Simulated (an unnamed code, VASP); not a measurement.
# Bi3O in VASP and in the unnamed code

```xyz
4
Lattice="5.3898 0.0000 0.0000 -2.6949 4.6677 0.0000 0.0000 0.0000 4.5062" Properties=species:S:1:pos:R:3 pbc="T T T"
Bi    0.0000    3.1118    2.2531
Bi    2.6949    1.5559    2.2531
Bi    0.0000    0.0000    0.0000
O     0.0000    0.0000    2.2531
```

Alike in both runs: functional PBE; k mesh 12 × 12 × 10; occupations gaussian, width 0.1 eV; no spin polarisation.

The unnamed code relaxed the structure, and its values are those at the end. VASP's run is a single point on that final structure, the one shown.

|  | VASP | unnamed code |
| --- | --- | --- |
| version | VASP 6.6.1 | unnamed code |
| potentials or method | VASP PAW PBE potentials, release 64 (Bi_d, O) | scalar-relativistic, plane waves, PAW |
| plane-wave cutoff (eV) | 520 | 420 |
| valence electrons in the cell | 51 | 51 |

|  | VASP | unnamed code | unnamed code less VASP |
| --- | --- | --- | --- |
| gap on the k mesh at the Fermi level (eV) | none | none | - |
| pressure (GPa) | 0.0 | 0.0 | +0.02 |

A gap of «none» marks a metal or a gap that the smearing closes. With one functional, cell and mesh, what is left measures potentials, basis and numerics.

Neither program's run includes spin-orbit coupling.

Time and hardware:

|  | VASP | unnamed code |
| --- | --- | --- |
| wall time | not given | 64 s |
| run on | 1 core | 1 thread |
| processor | Intel Xeon 8259CL | Intel Xeon Platinum 8259CL (Skylake/Cascade Lake) |
| launch command | `mpirun -np 1 vasp_std > vasp.out` | `dft run input.yaml --threads 1 --pin off --max-ram 2560MiB --backend cpu --events-out ev --progress --plain --runs-dir out` |

Each time is that of a single run on a shared host, so it is rough. The unnamed code's time covers its whole relaxation, of 3 steps. The unnamed code was a development build.
